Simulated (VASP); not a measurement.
Here is a VASP 6.6.1 calculation.

The input INCAR:

```
ALGO = Normal
EDIFF = 1E-6
ENCUT = 600
GGA = PE
GGA_COMPAT = F
ISIF = 2
ISMEAR = 0
LASPH = T
LCHARG = T
LELF = T
LREAL = F
LVHAR = T
LWAVE = F
NBANDS = 13
NELM = 120
PREC = Accurate
SIGMA = 0.1
```

The input KPOINTS:

```
k-points
0
Gamma
  9 9 6
```

The input POSCAR:

```
C
1.0
    2.4328369000      0.0000000000      0.0000000000
   -1.2164184500      2.1068985600      0.0000000000
    0.0000000000      0.0000000000      2.7343254000
C
3
Direct
    0.0000000000      0.5000000000      0.6666666700
    0.5000000000      0.5000000000      0.3333333300
    0.5000000000      0.0000000000      0.0000000000
```

Potentials or basis: VASP PAW PBE potentials, release 64 (C).

Command:

```sh
$ cat potpaw_PBE.64/C/POTCAR > POTCAR
$ mpirun -np 1 vasp_std > vasp.out
```

(1) Predict the pressure.

(2) Predict the band gap on the k mesh.

Results:

(1) 94.8 GPa.

(2) 2.21 eV (least direct gap 6.20 eV).

Caveat: the stress differs along the axes, from 51 to 116 GPa.

Time and hardware: the PBE single point behind this (3 atoms in its input) took 7 s on one MPI rank of Intel Xeon 8481C. The host was shared with other jobs, which can slow a run.
